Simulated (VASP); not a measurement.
# Pd (Pm-3m) in VASP: relaxation of cell and atoms with PBE

Aim: the relaxation of cell and atoms of Pd with PBE.

All numbers are computed with VASP 6.6.1; they aren't measurements. Logs are shortened: lines on timing, memory, paths and dates and some standing lists are left out, and cuts for length are marked.

## (1) The cell of the first run

The structure is cubic, space group Pm-3m (No. 221). The conventional cell has a = 2.551 Å, b = 2.551 Å, c = 2.551 Å, α = 90.00°, β = 90.00°, γ = 90.00°. Within 3.4 Å of Pd (site symmetry m-3m) lie 6 Pd at 2.55 Å.

This isn't the form of Pd at room conditions, which is fcc.

## (2) Relaxation of cell and atoms, PBE

Contents of INCAR:

```
SYSTEM = Pd
PREC     = Accurate       ! precision mode
ENCUT    = 500            ! plane-wave cutoff, eV
EDIFF    = 1E-7           ! SCF threshold, eV
ISMEAR   = -1             ! smearing method
SIGMA    = 0.08           ! smearing width, eV
LREAL    = .FALSE.        ! projectors in reciprocal space
LASPH    = .TRUE.         ! aspherical terms in the spheres
NELM     = 120            ! most SCF steps
ALGO     = Normal         ! electronic algorithm
ISIF     = 3              ! what is computed and relaxed
LWAVE    = .FALSE.        ! write WAVECAR
LCHARG   = .FALSE.        ! write CHGCAR
GGA      = PE             ! functional
IBRION   = 2              ! ionic algorithm
NSW      = 60             ! ionic steps
EDIFFG   = -0.005         ! ionic threshold
GGA_COMPAT= .FALSE.      
NELMIN   = 4
```

Contents of KPOINTS:

```
Automatic mesh
0
G
  15 15 15
  0 0 0
```

Contents of POSCAR:

```
Pd
1.0
    2.5510445548      0.0000000000      0.0000000000
    0.0000000000      2.5510445548      0.0000000000
    0.0000000000      0.0000000000      2.5510445548
Pd
1
Direct
    0.0000000000      0.0000000000      0.0000000000
```

Potentials or basis: VASP PAW PBE potentials, release 64 (Pd).

Command:

```
$ cat potpaw_PBE.64/Pd/POTCAR > POTCAR
$ mpirun -np 1 vasp_std > vasp.out
```

OUTCAR:

```text
SYSTEM = Pd
   PREC = Accurate
   ENCUT = 500
   EDIFF = 1E-7
   ISMEAR = -1
   LREAL = .FALSE.
   LASPH = .TRUE.
   NELM = 120
   ISIF = 3
   GGA = PE
   IBRION = 2
   NSW = 60
   EDIFFG = -0.005
   NELMIN = 4

 ion  position               nearest neighbor table
   1  0.000  0.000  0.000-

  LATTYP: Found a simple cubic cell.
 ALAT       =     2.5510445548

  Lattice vectors:

 A1 = (   2.5510445548,   0.0000000000,   0.0000000000)
 A2 = (   0.0000000000,   2.5510445548,   0.0000000000)
 A3 = (   0.0000000000,   0.0000000000,   2.5510445548)

Analysis of symmetry for initial positions (statically):
=====================================================================
 Subroutine PRICEL returns:
 Original cell was already a primitive cell.

 Routine SETGRP: Setting up the symmetry group for a
 simple cubic supercell.

 Subroutine GETGRP returns: Found 48 space group operations
 (whereof 48 operations were pure point group operations)
 out of a pool of 48 trial point group operations.

The static configuration has the point symmetry O_h .

Analysis of symmetry for dynamics (positions and initial velocities):
=====================================================================
 Subroutine PRICEL returns:
 Original cell was already a primitive cell.

 Routine SETGRP: Setting up the symmetry group for a
 simple cubic supercell.

 Subroutine GETGRP returns: Found 48 space group operations
 (whereof 48 operations were pure point group operations)
 out of a pool of 48 trial point group operations.

The dynamic configuration has the point symmetry O_h .

 Subroutine INISYM returns: Found 48 space group operations
 (whereof 48 operations are pure point group operations),
 and found     1 'primitive' translations

----------------------------------------------------------------------------------------

                                     Primitive cell

  volume of cell :      16.6018

  direct lattice vectors                    reciprocal lattice vectors
     2.551044555  0.000000000  0.000000000     0.391996290  0.000000000  0.000000000
     0.000000000  2.551044555  0.000000000     0.000000000  0.391996290  0.000000000
     0.000000000  0.000000000  2.551044555     0.000000000  0.000000000  0.391996290

  length of vectors
     2.551044555  2.551044555  2.551044555     0.391996290  0.391996290  0.391996290
[... 102 lines left out ...]
  Thomas-Fermi vector in A             =   2.507258
   LORBIT       =      0    0 simple, 1 ext, 2 COOP (PROOUT), +10 PAW based schemes
   GGA     = PE    functional components
   LHFCALC =     F    Hartree Fock is set to
   AEXX    =    0.0000 exact exchange contribution
   IVDW    =     0    specifies the selected vdW correction
   LEPSILON=     F    determine dielectric tensor
   LRPA    =     F    only Hartree local field effects (RPA)
 conjugate gradient relaxation of ions
 non-spin polarized calculation
  energy-cutoff  :      500.00
  volume of cell :       16.60
 maximum number of plane-waves:       445
 NGX is ok and might be reduce to    20

--------------------------------------- Ionic step        1  -------------------------------------------

 number of electron      10.0000000 magnetization

 number of electron       9.9999997 magnetization

 Free energy of the ion-electron system (eV)
  ---------------------------------------------------
  ext. energy  EPLUGINS =         0.00000000
  ---------------------------------------------------
  free energy    TOTEN  =        -4.69295757 eV

  energy without entropy =       -4.66496267  energy(sigma->0) =       -4.67896012

------------------------ aborting loop because EDIFF is reached ----------------------------------------

  FORCE on cell =-STRESS in cart. coord.  units (eV):
  Direction    XX          YY          ZZ          XY          YZ          ZX
  --------------------------------------------------------------------------------------
  -------------------------------------------------------------------------------------
  Total        1.0804748      1.0804748      1.0804748     -0.0000000     -0.0000000     -0.0000000
  in kB      104.2728123    104.2728123    104.2728123     -0.0000000     -0.0000000     -0.0000000
  external PRESSURE =     104.2728123 kB  Pullay stress =       0.0000000 kB
[... 86 lines left out ...]
  FREE ENERGIE OF THE ION-ELECTRON SYSTEM (eV)
  ---------------------------------------------------
  free  energy   TOTEN  =        -4.7300155799 eV

  energy  without entropy=       -4.7002269838  energy(sigma->0) =       -4.71512128

[... ionic steps 4 to 13 ...]

--------------------------------------- Ionic step       14  -------------------------------------------

 number of electron      10.0000007 magnetization

------------------------ aborting loop because EDIFF is reached ----------------------------------------
[... 65 lines left out ...]
--------------------------------------- Ionic step       16  -------------------------------------------

 number of electron      10.0000007 magnetization

 Free energy of the ion-electron system (eV)
  ---------------------------------------------------
  ext. energy  EPLUGINS =         0.00000000
  ---------------------------------------------------
  free energy    TOTEN  =        -4.73002208 eV

  energy without entropy =       -4.70026599  energy(sigma->0) =       -4.71514404

 E-fermi :   7.1730     XC(G=0): -11.9055

 val. band max:        7.1709900838   @ k =   0.0000   0.0000   0.0000
 cond. band min:       7.1749871831   @ k =   0.4667   0.0667   0.0667
 fundamental gap:      0.0039970993
 Fermi energy:         7.1729672577

 k-point     1 :       0.0000    0.0000    0.0000
  band No.  band energies     occupation
      1       1.2503      2.00000
      2       2.7087      2.00000
      3       2.7087      2.00000
      4       7.1710      1.01236
      5       7.1710      1.01236
      6       7.1710      1.01236
      7      23.6097      0.00000
      8      23.6097      0.00000
      9      23.6097      0.00000
[... 265 lines left out ...]
 k-point    24 :       0.3333    0.2000    0.0000
  band No.  band energies     occupation
      1       3.1901      2.00000
      2       3.9299      2.00000
      3       4.6974      2.00000
      4       6.0749      2.00000
      5       6.7505      1.98988
      6       6.9307      1.90770
      7      15.7035      0.00000
      8      21.6670      0.00000
      9      27.0267      0.00000

 [... further k-points ...]
[... 5 lines left out ...]
  --------------------------------------------------------------------------------------
  -------------------------------------------------------------------------------------
  Total        0.0046864      0.0046864      0.0046864     -0.0000000      0.0000000     -0.0000000
  in kB        0.4212103      0.4212103      0.4212103     -0.0000000      0.0000000     -0.0000000
  external PRESSURE =       0.4212103 kB  Pullay stress =       0.0000000 kB
[... 16 lines left out ...]
  FREE ENERGIE OF THE ION-ELECTRON SYSTEM (eV)
  ---------------------------------------------------
  free  energy   TOTEN  =        -4.7300220840 eV

  energy  without entropy=       -4.7002659905  energy(sigma->0) =       -4.71514404

 reached required accuracy - stopping structural energy minimisation
```

OSZICAR:

```text
N       E                     dE             d eps       ncg     rms          rms(c)
DAV:   1     0.383124711383E+02    0.38312E+02   -0.51645E+03  2168   0.992E+02
DAV:   2    -0.448936346987E+01   -0.42802E+02   -0.41524E+02  2297   0.189E+02
DAV:   3    -0.486636508910E+01   -0.37700E+00   -0.37435E+00  2512   0.209E+01
[... 102 lines left out ...]
       N       E                     dE             d eps       ncg     rms          rms(c)
DAV:   1    -0.473002255132E+01   -0.65700E-06   -0.75494E-06  2211   0.312E-02    0.433E-03
DAV:   2    -0.473002220954E+01    0.34178E-06   -0.23082E-06  2142   0.141E-02    0.108E-03
DAV:   3    -0.473002215746E+01    0.52081E-07   -0.54469E-09  1080   0.933E-04    0.617E-04
DAV:   4    -0.473002208399E+01    0.73473E-07   -0.40065E-09  1080   0.540E-04
  16 F= -.47300221E+01 E0= -.47151440E+01  d E =-.498302E-06
```

CONTCAR:

```text
Pd
   1.00000000000000
     2.6122634293817493   -0.0000000000000000    0.0000000000000000
     0.0000000000000000    2.6122634293817493   -0.0000000000000000
    -0.0000000000000000    0.0000000000000000    2.6122634293817493
  Pd
     1
Direct
     0.0000000000000000    0.0000000000000000    0.0000000000000000

  0.00000000E+00  0.00000000E+00  0.00000000E+00
```

Wall time 60 s (1 thread of Intel Xeon (Emerald Rapids), shared host); peak memory 0.14 GiB.

What came out:

```
Free energy                           : -4.7300 eV
Relaxed volume                        : 17.83 Å³/atom
Relaxed cell                          : a = 2.612 Å, b = 2.612 Å, c = 2.612 Å, α = 90.00°, β = 90.00°, γ = 90.00°
Space group after relaxing (to 0.1 Å) : Pm-3m (No. 221)
Energy gained by relaxing             : 37.1 meV/atom
Ionic steps                           : 16
Pressure after relaxing               : 0.0 GPa
Band gap on the k mesh                : zero (bands 5 and 6 overlap by 1.73 eV)
```

The path:
| step | energy change (eV) | largest force (eV/Å) | pressure (GPa) | volume (Å³) |
| --- | --- | --- | --- | --- |
| 1 | 0.0000 | 0.0000 | 10.43 | 16.60 |
| 2 | 0.0031 | 0.0000 | -7.83 | 19.34 |
| 3 | -0.0371 | 0.0000 | -0.12 | 17.85 |
| 4 | -0.0371 | 0.0000 | 0.06 | 17.82 |
| 5 | -0.0371 | 0.0000 | 0.06 | 17.82 |
| 6 | -0.0371 | 0.0000 | 0.05 | 17.82 |
| 7 | -0.0371 | 0.0000 | 0.05 | 17.82 |
| 8 | -0.0371 | 0.0000 | 0.05 | 17.82 |
| 9 | -0.0371 | 0.0000 | 0.05 | 17.82 |
| 10 | -0.0371 | 0.0000 | 0.05 | 17.82 |
| 11 | -0.0371 | 0.0000 | 0.05 | 17.82 |
| 12 | -0.0371 | 0.0000 | 0.05 | 17.82 |
| 13 | -0.0371 | 0.0000 | 0.05 | 17.82 |
| 14 | -0.0371 | 0.0000 | 0.05 | 17.82 |
| 15 | -0.0371 | 0.0000 | 0.05 | 17.82 |
| 16 | -0.0371 | 0.0000 | 0.04 | 17.83 |

Final structure:
```
CELL_PARAMETERS angstrom
2.61226 0.00000 0.00000
0.00000 2.61226 0.00000
0.00000 0.00000 2.61226
ATOMIC_POSITIONS crystal
Pd 0.00000 0.00000 0.00000
```
